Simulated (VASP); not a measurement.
# SiO2 in VASP: notebook, part 2 of 2

VASP 6.6.1.

**3. Single point, r2SCAN**

POSCAR reads:

```
SiO2
1.0
    4.9326657900      0.0000000000      0.0000000000
   -2.4663328900      4.2718105900      0.0000000000
    0.0000000000      0.0000000000      5.4338484300
Si O
3 6
Direct
    0.4677000000      0.0000000000      0.6667000000
    0.0000000000      0.4677000000      0.3333700000
    0.5323000000      0.5323000000      0.0000300000
    0.4132000000      0.2708000000      0.7836000000
    0.7292000000      0.1424000000      0.4502700000
    0.8576000000      0.5868000000      0.1169300000
    0.2708000000      0.4132000000      0.2164000000
    0.1424000000      0.7292000000      0.5497300000
    0.5868000000      0.8576000000      0.8830700000
```

INCAR.step1 reads:

```
ALGO     = Normal         # electronic algorithm
EDIFF    = 1E-5           # SCF threshold, eV
ENCUT    = 660            # plane-wave cutoff, eV
GGA      = PE             # functional
GGA_COMPAT= False        
ISMEAR   = 0              # smearing method
LASPH    = True           # aspherical terms in the spheres
LCHARG   = False          # write CHGCAR
LREAL    = False          # projectors in reciprocal space
LWAVE    = True           # write WAVECAR
NBANDS   = 34             # bands
NELM     = 120            # most SCF steps
PREC     = Accurate       # precision mode
SIGMA    = 0.025          # smearing width, eV
```

INCAR.step2 reads:

```
ALGO     = Normal         # electronic algorithm
EDIFF    = 1E-6           # SCF threshold, eV
ENCUT    = 660            # plane-wave cutoff, eV
GGA_COMPAT= False        
ISIF     = 2              # what is computed and relaxed
ISMEAR   = 0              # smearing method
ISTART   = 1            
LASPH    = True           # aspherical terms in the spheres
LCHARG   = False          # write CHGCAR
LMIXTAU  = True         
LREAL    = False          # projectors in reciprocal space
LWAVE    = False          # write WAVECAR
METAGGA  = R2SCAN         # meta-GGA
NBANDS   = 34             # bands
NELM     = 120            # most SCF steps
PREC     = Accurate       # precision mode
SIGMA    = 0.025          # smearing width, eV
```

KPOINTS reads:

```
k-points
0
Gamma
  4 4 4
```

Potentials or basis: VASP PAW PBE potentials, release 64 (Si, O).

Started as:

```sh
cat potpaw_PBE.64/Si/POTCAR potpaw_PBE.64/O/POTCAR > POTCAR
cp INCAR.step1 INCAR
mpirun -np 1 vasp_std > vasp.out
cp INCAR.step2 INCAR
mpirun -np 1 vasp_std > vasp.out
```

OUTCAR:

```text
EDIFF = 1E-6
   ENCUT = 660
   ISIF = 2
   ISMEAR = 0
   ISTART = 1
   LASPH = True
   LREAL = False
   METAGGA = R2SCAN
   NELM = 120
   PREC = Accurate

 ion  position               nearest neighbor table
   1  0.468  0.000  0.667-   4 1.62   8 1.62   9 1.62   5 1.62   3 3.07   2 3.07   3 3.07   2 3.07

   2  0.000  0.468  0.333-   5 1.62   7 1.62   8 1.62   6 1.62   1 3.07   1 3.07   3 3.07   3 3.07

   3  0.532  0.532  0.000-   6 1.62   9 1.62   7 1.62   4 1.62   1 3.07   1 3.07   2 3.07   2 3.07

   4  0.413  0.271  0.784-   1 1.62   3 1.62
   5  0.729  0.142  0.450-   2 1.62   1 1.62
   6  0.858  0.587  0.117-   3 1.62   2 1.62
   7  0.271  0.413  0.216-   2 1.62   3 1.62
   8  0.142  0.729  0.550-   1 1.62   2 1.62
   9  0.587  0.858  0.883-   3 1.62   1 1.62

  LATTYP: Found a hexagonal cell.
 ALAT       =     4.9326657900
 C/A-ratio  =     1.1016048241

  Lattice vectors:

 A1 = (   4.9326657900,   0.0000000000,   0.0000000000)
 A2 = (  -2.4663328900,   4.2718105900,   0.0000000000)
 A3 = (   0.0000000000,   0.0000000000,   5.4338484300)

Analysis of symmetry for initial positions (statically):
=====================================================================
 Subroutine PRICEL returns:
 Original cell was already a primitive cell.

 Routine SETGRP: Setting up the symmetry group for a
 hexagonal supercell.

 Subroutine GETGRP returns: Found  1 space group operations
 (whereof  1 operations were pure point group operations)
 out of a pool of 24 trial point group operations.

The static configuration has the point symmetry C_1 .

Analysis of symmetry for dynamics (positions and initial velocities):
=====================================================================
 Subroutine PRICEL returns:
 Original cell was already a primitive cell.

 Routine SETGRP: Setting up the symmetry group for a
 hexagonal supercell.

 Subroutine GETGRP returns: Found  1 space group operations
 (whereof  1 operations were pure point group operations)
 out of a pool of 24 trial point group operations.

The dynamic configuration has the point symmetry C_1 .

 Subroutine INISYM returns: Found  1 space group operations
 (whereof  1 operations are pure point group operations),
 and found     1 'primitive' translations

----------------------------------------------------------------------------------------

                                     Primitive cell

  volume of cell :     114.4989

  direct lattice vectors                    reciprocal lattice vectors
     4.932665790  0.000000000  0.000000000     0.202730135  0.117046388  0.000000000
    -2.466332890  4.271810590  0.000000000     0.000000000  0.234092776  0.000000000
     0.000000000  0.000000000  5.433848430     0.000000000  0.000000000  0.184031633

  length of vectors
     4.932665790  4.932662936  5.433848430     0.234092641  0.234092776  0.184031633

  position of ions in fractional coordinates (direct lattice)
     0.467700000  0.000000000  0.666700000
     0.000000000  0.467700000  0.333370000
[... 40 lines left out ...]

 Subroutine IBZKPT returns following result:
 ===========================================

 Found     36 irreducible k-points:

 Following reciprocal coordinates:
            Coordinates               Weight
  0.000000  0.000000  0.000000      1.000000
  0.250000  0.000000  0.000000      2.000000
  0.000000  0.250000  0.000000      2.000000
 -0.250000  0.250000  0.000000      2.000000
  0.500000  0.000000  0.000000      1.000000
  0.000000  0.500000  0.000000      1.000000
[... 16 lines left out ...]
  0.500000  0.250000  0.250000      2.000000
 -0.250000 -0.250000  0.250000      2.000000
 [... further k-points ...]
   k-points           NKPTS =     36   k-points in BZ     NKDIM =     36   number of bands    NBANDS=     34
   number of dos      NEDOS =    301   number of ions     NIONS =      9
   total plane-waves  NPLWV =  84672
   dimension x,y,z NGX =    42 NGY =   42 NGZ =   48
   dimension x,y,z NGXF=    84 NGYF=   84 NGZF=   96
   ions per type =               3   6
   NGX,Y,Z   is equivalent  to a cutoff of  14.16, 14.16, 14.69 a.u.
   NGXF,Y,Z  is equivalent  to a cutoff of  28.31, 28.31, 29.37 a.u.
 SYSTEM =  unknown system
   PREC   = accura    normal or accurate (medium, high low for compatibility)
   ISTART =      1    job   : 0-new  1-cont  2-samecut
   ICHARG =      0    charge: 1-file 2-atom 10-const
   ISPIN  =      1    spin polarized calculation?
   LNONCOLLINEAR =      F non collinear calculations
   LSORBIT =      F    spin-orbit coupling
   LASPH  =      T    aspherical Exc in radial PAW
   ENCUT  =  660.0 eV  48.51 Ry    6.96 a.u.  10.33 10.33 11.38*2*pi/ulx,y,z
   NELM   =    120;   NELMIN=  2; NELMDL=  0     # of ELM steps
   EDIFF  = 0.1E-05   stopping-criterion for ELM
   LREAL  =      F    real-space projection
   EDIFFG = 0.1E-04   stopping-criterion for IOM
   NSW    =      0    number of steps for IOM
   IBRION =     -1    ionic relax: 0-MD 1-quasi-New 2-CG
   NFREE  =      0    steps in history (QN), initial steepest desc. (CG)
   ISIF   =      2    stress and relaxation
   ISYM   =      2    0-nonsym 1-usesym 2-fastsym
   POTIM  = 0.5000    time-step for ionic-motion
   TEBEG  =    0.0;   TEEND  =   0.0 temperature during run
   PSTRESS=    0.0 pullay stress
   NELECT =      48.0000    total number of electrons
   NUPDOWN=      -1.0000    fix difference up-down
   EMIN   =  10.00;   EMAX   =-10.00  energy-range for DOS
   EFERMI =   0.00;   METHOD = LEGACY
   ISMEAR =     0;   SIGMA  =   0.03  broadening in eV -4-tet -1-fermi 0-gaus
   EFERMI_NEDOS =   21; number of points for ismear=-14 and -15
   IALGO  =     38    algorithm
   IMIX   =      4    mixing-type and parameters
     AMIX     =   0.40;   BMIX     =  1.00
     AMIX_MAG =   1.60;   BMIX_MAG =  1.00
  volume/ion in A,a.u.               =      12.72        85.85
  Fermi-wavevector in a.u.,A,eV,Ry     =   1.225241  2.315370 20.425276  1.501215
  Thomas-Fermi vector in A             =   2.360286
   LORBIT       =      0    0 simple, 1 ext, 2 COOP (PROOUT), +10 PAW based schemes
   METAGGA = R2SCAN    functional components
   LHFCALC =     F    Hartree Fock is set to
   AEXX    =    0.0000 exact exchange contribution
   IVDW    =     0    specifies the selected vdW correction
   LEPSILON=     F    determine dielectric tensor
   LRPA    =     F    only Hartree local field effects (RPA)
 non-spin polarized calculation
 Gauss-broadening in eV      SIGMA  =   0.03
  energy-cutoff  :      660.00
  volume of cell :      114.50
 maximum number of plane-waves:      4445
 NGX is ok and might be reduce to    42
   NGX = 21   NGY = 21   NGZ = 23

 number of electron      48.0000002 magnetization

 Free energy of the ion-electron system (eV)
  ---------------------------------------------------
  ext. energy  EPLUGINS =         0.00000000
  ---------------------------------------------------
  free energy    TOTEN  =       -89.46972621 eV

  energy without entropy =      -89.46972621  energy(sigma->0) =      -89.46972621

 E-fermi :   0.7213     XC(G=0):  -9.6705

 val. band max:        0.5199462167   @ k =   0.2500   0.2500   0.0000
 cond. band min:       7.0737801129   @ k =   0.0000   0.0000   0.0000
 fundamental gap:      6.5538338962
 Fermi energy:         0.7212736801

 k-point     1 :       0.0000    0.0000    0.0000
  band No.  band energies     occupation
      1     -19.7790      2.00000
      2     -18.2978      2.00000
      3     -18.2975      2.00000
      4     -17.6821      2.00000
      5     -17.6556      2.00000
      6     -17.6554      2.00000
[... 877 lines left out ...]
     33      13.1371      0.00000
     34      13.4054      0.00000

 [... further k-points ...]
[... 5 lines left out ...]
  --------------------------------------------------------------------------------------
  -------------------------------------------------------------------------------------
  Total       -1.7017869     -1.6996215     -1.7048357      0.0000947      0.0008687     -0.0006111
  in kB      -23.8130241    -23.7827235    -23.8556860      0.0013256      0.0121560     -0.0085506
  external PRESSURE =     -23.8171445 kB  Pullay stress =       0.0000000 kB

 VOLUME and BASIS-vectors are now :
 -----------------------------------------------------------------------------
  energy-cutoff  :      660.00
  volume of cell :      114.50
      direct lattice vectors                 reciprocal lattice vectors
     4.932665790  0.000000000  0.000000000     0.202730135  0.117046388  0.000000000
    -2.466332890  4.271810590  0.000000000     0.000000000  0.234092776  0.000000000
     0.000000000  0.000000000  5.433848430     0.000000000  0.000000000  0.184031633

 POSITION                                       TOTAL-FORCE (eV/Angst)
 -----------------------------------------------------------------------------------
      2.30701      0.00000      3.62275         0.011595      0.000015     -0.005824
     -1.15350      1.99793      1.81148        -0.006206      0.009743     -0.007684
      1.31283      2.27388      0.00016        -0.005611     -0.010437     -0.005242
      1.37029      1.15681      4.25796         0.119059     -0.020121      0.064444
      3.24569      0.60831      2.44670        -0.042184      0.113175      0.064566
      2.78301      2.50670      0.63538        -0.076302     -0.093501      0.065373
      0.31668      1.76511      1.17588        -0.083026      0.092177     -0.058621
     -1.09604      3.11500      2.98715         0.121424      0.026434     -0.057815
      0.77936      3.66350      4.79847        -0.038748     -0.117486     -0.059198
 -----------------------------------------------------------------------------------
    total drift:                               -0.000011     -0.000020      0.000003

  FREE ENERGIE OF THE ION-ELECTRON SYSTEM (eV)
  ---------------------------------------------------
  free  energy   TOTEN  =       -89.4697262133 eV

  energy  without entropy=      -89.4697262133  energy(sigma->0) =      -89.46972621
```

Wall time 10 min (1 thread of Oxide Virtual Turin-like, shared host); peak memory 0.35 GiB.

What came out:

```
Free energy            : -89.4697 eV
Pressure               : -2.4 GPa
Largest force          : 0.137 eV/Å
Band gap on the k mesh : 6.55 eV (least direct gap 6.82 eV)
```

Forces in eV/Å, atoms in the order of the input:
```
Si   0.012  0.000 -0.006
Si  -0.006  0.010 -0.008
Si  -0.006 -0.010 -0.005
O    0.119 -0.020  0.064
O   -0.042  0.113  0.065
O   -0.076 -0.094  0.065
O   -0.083  0.092 -0.059
O    0.121  0.026 -0.058
O   -0.039 -0.117 -0.059
```

Caveat: the PAW data sets were made with another functional, which shifts forces and pressure a little. A k mesh can miss the band edges.
